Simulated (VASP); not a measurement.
# Ge4N3 (R-3m) in VASP: single point with PBE

Aim: the single point of Ge4N3 with PBE.

All numbers are computed with VASP 6.6.1; they aren't measurements. Logs are shortened: lines on timing, memory, paths and dates and some standing lists are left out, and cuts for length are marked.

### Step 1. The cell of the first run

Symmetry: R-3m, No. 166, trigonal system. The conventional cell has a = 5.701 Å, b = 5.701 Å, c = 11.139 Å, α = 90.00°, β = 90.00°, γ = 120.00°. Within 2.5 Å of Ge (site symmetry 3m) lie 3 N at 1.89 Å. Ge (site symmetry -3m) has 14 Ge at 2.79 to 3.78 Å and 6 N at 2.85 Å within 3.8 Å. Ge (site symmetry -3m) has 6 N at 2.48 Å and 8 Ge at 2.78 to 3.42 Å within 3.5 Å. N (site symmetry 2/m) has 4 Ge at 1.89 to 2.48 Å within 2.5 Å.

The cell was generated, and may not be a known phase.

### Step 2. Single point, PBE

INCAR

```
PREC = Accurate ; ENCUT = 600
EDIFF = 1E-6 ; ISMEAR = 0
SIGMA = 0.2 ; LREAL = F
LASPH = T ; NELM = 120
ALGO = Normal ; ISIF = 2
LWAVE = F ; LCHARG = F
GGA = PE ; NBANDS = 44
GGA_COMPAT = F
```

KPOINTS

```
regular mesh
0
Gamma
  4 4 4
```

POSCAR

```
Ge4N3
1.0
    2.8503924570      1.6456748511      3.7129829899
   -2.8503924570      1.6456748511      3.7129829899
    0.0000000000     -3.2913497061      3.7129829882
Ge N
4 3
Direct
    0.2500841328      0.2500841328      0.2500841328
    0.7499158672      0.7499158672      0.7499158672
    0.0000000000      0.0000000000      0.0000000000
    0.5000000000      0.5000000000      0.5000000000
    0.5000000000      0.5000000000      0.0000000000
    0.0000000000      0.5000000000      0.5000000000
    0.5000000000      0.0000000000      0.5000000000
```

Potentials or basis: VASP PAW PBE potentials, release 64 (Ge_d, N).

Started as:

```
cat potpaw_PBE.64/Ge_d/POTCAR potpaw_PBE.64/N/POTCAR > POTCAR
mpirun -np 1 vasp_std > vasp.out
```

OUTCAR:

```text
PREC = Accurate
   ENCUT = 600
   EDIFF = 1E-6
   ISMEAR = 0
   LREAL = F
   LASPH = T
   NELM = 120
   ISIF = 2
   GGA = PE

 ion  position               nearest neighbor table
   1  0.250  0.250  0.250-   6 1.89   7 1.89   5 1.89   4 2.78   3 2.79
   2  0.750  0.750  0.750-   6 1.89   7 1.89   5 1.89   4 2.78   3 2.79
   3  0.000  0.000  0.000-   1 2.79   2 2.79
   4  0.500  0.500  0.500-   1 2.78   2 2.78
   5  0.500  0.500  0.000-   1 1.89   2 1.89
   6  0.000  0.500  0.500-   1 1.89   2 1.89
   7  0.500  0.000  0.500-   1 1.89   2 1.89

  LATTYP: Found a trigonal (rhomboedric) cell.
 ALAT       =     4.9617764518
 COS(alpha) =     0.3399680961

  Lattice vectors:

 A1 = (   2.8503924570,   1.6456748511,   3.7129829899)
 A2 = (  -2.8503924570,   1.6456748511,   3.7129829899)
 A3 = (   0.0000000000,  -3.2913497061,   3.7129829882)

Analysis of symmetry for initial positions (statically):
=====================================================================
 Subroutine PRICEL returns:
 Original cell was already a primitive cell.

 Routine SETGRP: Setting up the symmetry group for a
 trigonal (rhombohedral) supercell.

 Subroutine GETGRP returns: Found 12 space group operations
 (whereof 12 operations were pure point group operations)
 out of a pool of 12 trial point group operations.

The static configuration has the point symmetry D_3d.

Analysis of symmetry for dynamics (positions and initial velocities):
=====================================================================
 Subroutine PRICEL returns:
 Original cell was already a primitive cell.

 Routine SETGRP: Setting up the symmetry group for a
 trigonal (rhombohedral) supercell.

 Subroutine GETGRP returns: Found 12 space group operations
 (whereof 12 operations were pure point group operations)
 out of a pool of 12 trial point group operations.

The dynamic configuration has the point symmetry D_3d.

 Subroutine INISYM returns: Found 12 space group operations
 (whereof 12 operations are pure point group operations),
 and found     1 'primitive' translations

----------------------------------------------------------------------------------------

                                     Primitive cell

  volume of cell :     104.5016

  direct lattice vectors                    reciprocal lattice vectors
     2.850392457  1.645674851  3.712982990     0.175414441  0.101275575  0.089775077
    -2.850392457  1.645674851  3.712982990    -0.175414441  0.101275575  0.089775077
     0.000000000 -3.291349706  3.712982988     0.000000000 -0.202551150  0.089775077

  length of vectors
     4.961776452  4.961776452  4.961776452     0.221554807  0.221554807  0.221554807

  position of ions in fractional coordinates (direct lattice)
     0.250084133  0.250084133  0.250084133
     0.749915867  0.749915867  0.749915867
     0.000000000  0.000000000  0.000000000
     0.500000000  0.500000000  0.500000000
     0.500000000  0.500000000  0.000000000
     0.000000000  0.500000000  0.500000000
     0.500000000  0.000000000  0.500000000

  ion indices of the primitive-cell ions
   primitive index   ion index
                 1           1
                 2           2
                 3           3
                 4           4
                 5           5
                 6           6
                 7           7

----------------------------------------------------------------------------------------

 KPOINTS: regular mesh

Automatic generation of k-mesh.
 Grid dimensions read from file:
 generate k-points for:    4    4    4

 Generating k-lattice:

  Cartesian coordinates                     Fractional coordinates (reciprocal lattice)
     0.043853610  0.025318894  0.022443769     0.250000000  0.000000000 -0.000000000
    -0.043853610  0.025318894  0.022443769     0.000000000  0.250000000 -0.000000000
     0.000000000 -0.050637787  0.022443769     0.000000000  0.000000000  0.250000000

  Length of vectors
     0.055388702  0.055388702  0.055388702

  Shift w.r.t. Gamma in fractional coordinates (k-lattice)
     0.000000000  0.000000000  0.000000000

 Subroutine IBZKPT returns following result:
 ===========================================

 Found     13 irreducible k-points:

 Following reciprocal coordinates:
            Coordinates               Weight
  0.000000  0.000000  0.000000      1.000000
  0.250000 -0.000000  0.000000      6.000000
  0.500000 -0.000000  0.000000      3.000000
  0.250000  0.250000  0.000000      6.000000
  0.500000  0.250000  0.000000     12.000000
 -0.250000  0.250000  0.000000      6.000000
  0.500000  0.500000  0.000000      3.000000
  0.250000  0.250000  0.250000      2.000000
  0.500000  0.250000  0.250000      6.000000
 -0.250000  0.250000  0.250000      6.000000
  0.500000  0.500000  0.250000      6.000000
 -0.250000  0.500000  0.250000      6.000000
  0.500000  0.500000  0.500000      1.000000
   k-points           NKPTS =     13   k-points in BZ     NKDIM =     13   number of bands    NBANDS=     44
   number of dos      NEDOS =    301   number of ions     NIONS =      7
   total plane-waves  NPLWV =  64000
   dimension x,y,z NGX =    40 NGY =   40 NGZ =   40
   dimension x,y,z NGXF=    80 NGYF=   80 NGZF=   80
   ions per type =               4   3
   NGX,Y,Z   is equivalent  to a cutoff of  13.40, 13.40, 13.40 a.u.
   NGXF,Y,Z  is equivalent  to a cutoff of  26.80, 26.80, 26.80 a.u.
 SYSTEM =  unknown system
   PREC   = accura    normal or accurate (medium, high low for compatibility)
   ISTART =      0    job   : 0-new  1-cont  2-samecut
   ICHARG =      2    charge: 1-file 2-atom 10-const
   ISPIN  =      1    spin polarized calculation?
   LNONCOLLINEAR =      F non collinear calculations
   LSORBIT =      F    spin-orbit coupling
   LASPH  =      T    aspherical Exc in radial PAW
   ENCUT  =  600.0 eV  44.10 Ry    6.64 a.u.   9.91  9.91  9.91*2*pi/ulx,y,z
   NELM   =    120;   NELMIN=  2; NELMDL= -5     # of ELM steps
   EDIFF  = 0.1E-05   stopping-criterion for ELM
   LREAL  =      F    real-space projection
   EDIFFG = 0.1E-04   stopping-criterion for IOM
   NSW    =      0    number of steps for IOM
   IBRION =     -1    ionic relax: 0-MD 1-quasi-New 2-CG
   NFREE  =      0    steps in history (QN), initial steepest desc. (CG)
   ISIF   =      2    stress and relaxation
   ISYM   =      2    0-nonsym 1-usesym 2-fastsym
   POTIM  = 0.5000    time-step for ionic-motion
   TEBEG  =    0.0;   TEEND  =   0.0 temperature during run
   PSTRESS=    0.0 pullay stress
   NELECT =      71.0000    total number of electrons
   NUPDOWN=      -1.0000    fix difference up-down
   EMIN   =  10.00;   EMAX   =-10.00  energy-range for DOS
   EFERMI =   0.00;   METHOD = LEGACY
   ISMEAR =     0;   SIGMA  =   0.20  broadening in eV -4-tet -1-fermi 0-gaus
   EFERMI_NEDOS =   21; number of points for ismear=-14 and -15
   IALGO  =     38    algorithm
   IMIX   =      4    mixing-type and parameters
     AMIX     =   0.40;   BMIX     =  1.00
     AMIX_MAG =   1.60;   BMIX_MAG =  1.00
  volume/ion in A,a.u.               =      14.93       100.74
  Fermi-wavevector in a.u.,A,eV,Ry     =   1.439196  2.719686 28.181550  2.071285
  Thomas-Fermi vector in A             =   2.558079
   LORBIT       =      0    0 simple, 1 ext, 2 COOP (PROOUT), +10 PAW based schemes
   GGA     = PE    functional components
   LHFCALC =     F    Hartree Fock is set to
   AEXX    =    0.0000 exact exchange contribution
   IVDW    =     0    specifies the selected vdW correction
   LEPSILON=     F    determine dielectric tensor
   LRPA    =     F    only Hartree local field effects (RPA)
 non-spin polarized calculation
 Gauss-broadening in eV      SIGMA  =   0.20
  energy-cutoff  :      600.00
  volume of cell :      104.50
 maximum number of plane-waves:      3542
   NGX = 19   NGY = 19   NGZ = 19

 number of electron      70.9999985 magnetization

 Free energy of the ion-electron system (eV)
  ---------------------------------------------------
  ext. energy  EPLUGINS =         0.00000000
  ---------------------------------------------------
  free energy    TOTEN  =       -38.28123556 eV

  energy without entropy =      -38.26073100  energy(sigma->0) =      -38.27098328

 E-fermi :   5.6584     XC(G=0): -10.8900

 val. band max:        5.5547130525   @ k =   0.5000  -0.0000   0.0000
 cond. band min:       5.9243139159   @ k =   0.5000   0.2500   0.0000
 fundamental gap:      0.3696008634
 Fermi energy:         5.6584058108

 k-point     1 :       0.0000    0.0000    0.0000
  band No.  band energies     occupation
      1     -19.5706      2.00000
      2     -19.5706      2.00000
      3     -19.5086      2.00000
      4     -19.5086      2.00000
      5     -19.4917      2.00000
      6     -19.4099      2.00000
[... 36 lines left out ...]
     43      10.5410      0.00000
     44      10.9669      0.00000

 k-point     2 :       0.2500   -0.0000    0.0000
  band No.  band energies     occupation
      1     -19.5704      2.00000
      2     -19.5704      2.00000
      3     -19.5084      2.00000
      4     -19.5083      2.00000
      5     -19.4915      2.00000
      6     -19.4099      2.00000
[... 36 lines left out ...]
     43      10.4309      0.00000
     44      11.3012      0.00000

 k-point     3 :       0.5000   -0.0000    0.0000
  band No.  band energies     occupation
      1     -19.5702      2.00000
      2     -19.5701      2.00000
      3     -19.5083      2.00000
      4     -19.5079      2.00000
      5     -19.4912      2.00000
      6     -19.4099      2.00000
[... 36 lines left out ...]
     43      11.4917      0.00000
     44      11.7270      0.00000

 k-point     4 :       0.2500    0.2500    0.0000
  band No.  band energies     occupation
      1     -19.5705      2.00000
      2     -19.5703      2.00000
      3     -19.5083      2.00000
      4     -19.5082      2.00000
      5     -19.4913      2.00000
      6     -19.4098      2.00000
[... 36 lines left out ...]
     43       9.9437      0.00000
     44      11.3170      0.00000

 k-point     5 :       0.5000    0.2500    0.0000
  band No.  band energies     occupation
      1     -19.5703      2.00000
      2     -19.5701      2.00000
      3     -19.5082      2.00000
      4     -19.5079      2.00000
      5     -19.4914      2.00000
      6     -19.4094      2.00000
[... 36 lines left out ...]
     43      11.1724      0.00000
     44      11.5313      0.00000

 k-point     6 :      -0.2500    0.2500    0.0000
  band No.  band energies     occupation
      1     -19.5702      2.00000
      2     -19.5702      2.00000
      3     -19.5083      2.00000
      4     -19.5080      2.00000
      5     -19.4915      2.00000
      6     -19.4095      2.00000
[... 36 lines left out ...]
     43      11.0766      0.00000
     44      11.9731      0.00000

 k-point     7 :       0.5000    0.5000    0.0000
  band No.  band energies     occupation
      1     -19.5705      2.00000
      2     -19.5700      2.00000
      3     -19.5083      2.00000
      4     -19.5078      2.00000
      5     -19.4916      2.00000
      6     -19.4088      2.00000
[... 36 lines left out ...]
     43      10.8159      0.00000
     44      11.2476      0.00000

 k-point     8 :       0.2500    0.2500    0.2500
  band No.  band energies     occupation
      1     -19.5705      2.00000
      2     -19.5705      2.00000
      3     -19.5081      2.00000
      4     -19.5081      2.00000
      5     -19.4917      2.00000
      6     -19.4091      2.00000
[... 36 lines left out ...]
     43      10.0924      0.00000
     44      10.2644      0.00000

 k-point     9 :       0.5000    0.2500    0.2500
  band No.  band energies     occupation
      1     -19.5704      2.00000
      2     -19.5703      2.00000
      3     -19.5080      2.00000
      4     -19.5079      2.00000
      5     -19.4916      2.00000
      6     -19.4088      2.00000
[... 36 lines left out ...]
     43      10.9118      0.00000
     44      11.1213      0.00000

 k-point    10 :      -0.2500    0.2500    0.2500
  band No.  band energies     occupation
      1     -19.5704      2.00000
      2     -19.5701      2.00000
      3     -19.5081      2.00000
      4     -19.5081      2.00000
      5     -19.4913      2.00000
      6     -19.4095      2.00000
[... 36 lines left out ...]
     43      10.7286      0.00000
     44      10.9056      0.00000

 k-point    11 :       0.5000    0.5000    0.2500
  band No.  band energies     occupation
      1     -19.5705      2.00000
      2     -19.5702      2.00000
      3     -19.5080      2.00000
      4     -19.5078      2.00000
      5     -19.4912      2.00000
      6     -19.4090      2.00000
[... 36 lines left out ...]
     43      11.0952      0.00000
     44      11.1564      0.00000

 k-point    12 :      -0.2500    0.5000    0.2500
  band No.  band energies     occupation
      1     -19.5704      2.00000
      2     -19.5701      2.00000
      3     -19.5081      2.00000
      4     -19.5079      2.00000
      5     -19.4910      2.00000
      6     -19.4096      2.00000
[... 36 lines left out ...]
     43      10.8913      0.00000
     44      11.2769      0.00000

 k-point    13 :       0.5000    0.5000    0.5000
  band No.  band energies     occupation
      1     -19.5704      2.00000
      2     -19.5704      2.00000
      3     -19.5078      2.00000
      4     -19.5078      2.00000
      5     -19.4907      2.00000
      6     -19.4092      2.00000
[... 36 lines left out ...]
     43      11.3271      0.00000
     44      11.3272      0.00000

------------------------ aborting loop because EDIFF is reached ----------------------------------------

  FORCE on cell =-STRESS in cart. coord.  units (eV):
  Direction    XX          YY          ZZ          XY          YZ          ZX
  --------------------------------------------------------------------------------------
  -------------------------------------------------------------------------------------
  Total        0.0269736      0.0269736     -0.1298865      0.0000000      0.0000000      0.0000000
  in kB        0.4135485      0.4135485     -1.9913681      0.0000000      0.0000000      0.0000000
  external PRESSURE =      -0.3880903 kB  Pullay stress =       0.0000000 kB

 VOLUME and BASIS-vectors are now :
 -----------------------------------------------------------------------------
  energy-cutoff  :      600.00
  volume of cell :      104.50
      direct lattice vectors                 reciprocal lattice vectors
     2.850392457  1.645674851  3.712982990     0.175414441  0.101275575  0.089775077
    -2.850392457  1.645674851  3.712982990    -0.175414441  0.101275575  0.089775077
     0.000000000 -3.291349706  3.712982988     0.000000000 -0.202551150  0.089775077

 POSITION                                       TOTAL-FORCE (eV/Angst)
 -----------------------------------------------------------------------------------
      0.00000     -0.00000      2.78567        -0.000000     -0.000000      0.026608
      0.00000     -0.00000      8.35327        -0.000000      0.000000     -0.026608
      0.00000      0.00000      0.00000        -0.000000      0.000000      0.000000
      0.00000     -0.00000      5.56947         0.000000      0.000000     -0.000000
      0.00000      1.64567      3.71298        -0.000000      0.000000     -0.000000
     -1.42520     -0.82284      3.71298        -0.000000      0.000000      0.000000
      1.42520     -0.82284      3.71298        -0.000000      0.000000      0.000000
 -----------------------------------------------------------------------------------
    total drift:                                0.000000     -0.000000      0.000000

  FREE ENERGIE OF THE ION-ELECTRON SYSTEM (eV)
  ---------------------------------------------------
  free  energy   TOTEN  =       -38.2812355586 eV

  energy  without entropy=      -38.2607309969  energy(sigma->0) =      -38.27098328
```

It took 74 s on 1 thread of Intel Xeon 8481C, shared host; peak memory 0.26 GiB.

Results:

```yaml
Free_energy: -38.2812 eV
Pressure: 0.0 GPa
Largest_force: 0.027 eV/Å
Band_gap_on_the_k_mesh: zero (an odd number of electrons rules out a gap without spin polarisation)
```

Forces in eV/Å, atoms in the order of the input:
```
Ge   0.000  0.000  0.027
Ge   0.000  0.000 -0.027
Ge   0.000  0.000  0.000
Ge   0.000  0.000  0.000
N    0.000  0.000  0.000
N    0.000  0.000  0.000
N    0.000  0.000  0.000
```

Stress tensor (GPa, compression positive):
```
 0.04  0.00  0.00
 0.00  0.04  0.00
 0.00  0.00 -0.20
```

Levels at points of the mesh, in eV from the Fermi level:
| k point | band 33 | band 34 | band 35 | band 36 | band 37 | band 38 | band 39 | band 40 |
| --- | --- | --- | --- | --- | --- | --- | --- | --- |
| (0.00, 0.00, 0.00) | -2.23 | -1.71 | -1.71 | -0.53 | 1.32 | 1.32 | 3.53 | 3.53 |
| (0.50, 0.00, 0.00) | -1.90 | -1.00 | -0.91 | -0.10 | 0.61 | 2.35 | 2.86 | 3.20 |
| (0.50, 0.50, 0.00) | -2.02 | -0.89 | -0.58 | 0.64 | 1.00 | 1.40 | 1.87 | 2.97 |
| (0.50, 0.50, 0.50) | -1.41 | -1.41 | -0.43 | 0.93 | 0.93 | 1.12 | 2.13 | 3.31 |

Caveat: an odd number of electrons without spin polarisation forces a metal; a magnetic or distorted state may lie lower.

The gap in the log of VASP goes by the Fermi energy; the results here count the filled bands.